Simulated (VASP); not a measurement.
## RaSi: single point with PBEsol

RaSi:

```
Ra Si
1.0
     4.31679    0.00000    0.00000
     0.00000    4.31679    0.00000
     0.00000    0.00000    4.31679
Ra Si
1 1
Cartesian
  0.0000 0.0000 0.0000
  2.1584 2.1584 2.1584
```

```
Program                : VASP 6.6.1
Task                   : single point
Functional             : PBEsol
Potentials or basis    : VASP PAW PBE potentials, release 64 (Ra_sv, Si)
Cutoff                 : 500 eV
k mesh                 : 4 × 4 × 4
Occupations            : gaussian, width 0.05 eV
Spin                   : no spin polarisation
Dipole correction      : no
Further INCAR settings : ALGO = Normal; EDIFF = 1e-06; NBANDS = 14
```

```yaml
Pressure: -4.5 GPa
Band_gap_on_the_k_mesh: zero (bands 7 and 8 overlap by 2.69 eV)
```

Levels at points of the mesh, in eV from the Fermi level:
```csv
k point,band 5,band 6,band 7,band 8,band 9,band 10
"(0.00, 0.00, 0.00)",-6.98,1.11,1.11,1.23,1.23,1.23
"(0.50, 0.00, 0.00)",-5.82,-2.36,0.60,0.60,2.07,4.18
"(0.50, 0.50, 0.00)",-6.10,-0.38,-0.38,1.04,1.50,3.35
"(0.50, 0.50, 0.50)",-5.51,-1.58,-1.58,-1.58,5.23,5.23
```

It took 11 s on 1 thread of Intel(R) Xeon(R) Platinum 8259CL CPU @ 2.50GHz (Skylake/Cascade Lake) (shared host), peak memory 0.18 GiB.

Caveat: the k points lie up to 0.36 Å⁻¹ apart, too coarse for converged energies and pressures of a metal; the PAW data sets were made with another functional, which shifts forces and pressure a little; spin-orbit coupling is left out, which moves the levels of the heavy elements.
